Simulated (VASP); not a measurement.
Here is a VASP 6.6.1 calculation.

INCAR

```
SYSTEM = CuO
PREC = Accurate
ENCUT = 600
EDIFF = 1E-6
ISMEAR = 0
SIGMA = 0.1
LREAL = .FALSE.
LASPH = .TRUE.
NELM = 120
ALGO = Normal
ISIF = 2
LWAVE = .FALSE.
LCHARG = .FALSE.
GGA = PE
NBANDS = 25
GGA_COMPAT = .FALSE.
```

Contents of KPOINTS:

```
regular mesh
0
G
  7 7 4
  0 0 0
```

File POSCAR:

```
CuO
1.0
    2.3265000000     -1.7050000000      0.0000000000
    2.3265000000      1.7050000000      0.0000000000
   -0.8413000000      0.0000000000      5.0382400000
Cu O
2 2
Direct
    0.0000000000      0.5000000000      0.0000000000
    0.5000000000      0.0000000000      0.5000000000
    0.0840000000      0.9160000000      0.7500000000
    0.9160000000      0.0840000000      0.2500000000
```

Potentials or basis: VASP PAW PBE potentials, release 64 (Cu, O).

Run with:

```bash
$ cat potpaw_PBE.64/Cu/POTCAR potpaw_PBE.64/O/POTCAR > POTCAR
$ mpirun -np 1 vasp_std > vasp.out
```

(1) Predict the largest force.

(2) Predict the band gap on the k mesh.

## Answers

(1) 0.249 eV/Å.

(2) zero (bands 17 and 18 overlap by 0.64 eV).

Caveat: semilocal functionals often make such compounds metallic where correlation or magnetic order opens a gap, which also shifts bond lengths.

Cost: the PBE single point behind this (4 atoms in its input) took 48 s on one MPI rank of Intel Xeon (Emerald Rapids). The host was shared with other jobs, which can slow a run.
